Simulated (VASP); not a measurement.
Wanted: the native input for a VASP 6.6.1 run.

```yaml
Task: single point
Functional: PBE
Potentials_or_basis: VASP PAW PBE potentials, release 64 (Sr_sv)
Cutoff: 520 eV
k_mesh: 10 × 10 × 5
Occupations: fermi-dirac, width 0.1 eV
Spin: no spin polarisation
Dipole_correction: no
Further_INCAR_settings: ALGO = Normal; EDIFF = 1e-06; NBANDS = 17
```

The structure of Sr lies in POSCAR:

```
Sr
1.0
    4.1544571465      0.0000000000      0.0000000000
   -2.0772285732      3.5978654278      0.0000000000
    0.0000000000      0.0000000000      6.8076240600
Sr
2
Direct
    0.3333333333      0.6666666667      0.2500000000
    0.6666666667      0.3333333333      0.7500000000
```

This isn't the form of Sr at room conditions, which is fcc.

These files were run (other wordings do the same):

INCAR

```
SYSTEM = Sr
ALGO = Normal
EDIFF = 1E-6
ENCUT = 520
GGA = PE
ISIF = 2
ISMEAR = -1
LASPH = .TRUE.
LCHARG = .FALSE.
LREAL = .FALSE.
LWAVE = .FALSE.
NBANDS = 17
NELM = 80
PREC = Accurate
SIGMA = 0.1
```

KPOINTS

```
k-points
0
G
  10 10 5
  0 0 0
```

Potentials or basis: VASP PAW PBE potentials, release 64 (Sr_sv).

Command:

```bash
$ cat potpaw_PBE.64/Sr_sv/POTCAR > POTCAR
$ mpirun -np 1 vasp_std > vasp.out
```

It gave:

```json
{
  "Pressure": "1.1 GPa",
  "Band gap on the k mesh": "zero (bands 10 and 11 overlap by 0.12 eV)"
}
```

Run time: 26 s on 1 thread of AMD EPYC 9R45 96-Core Processor (Zen 5), with other jobs on the host, peak memory 0.22 GiB.
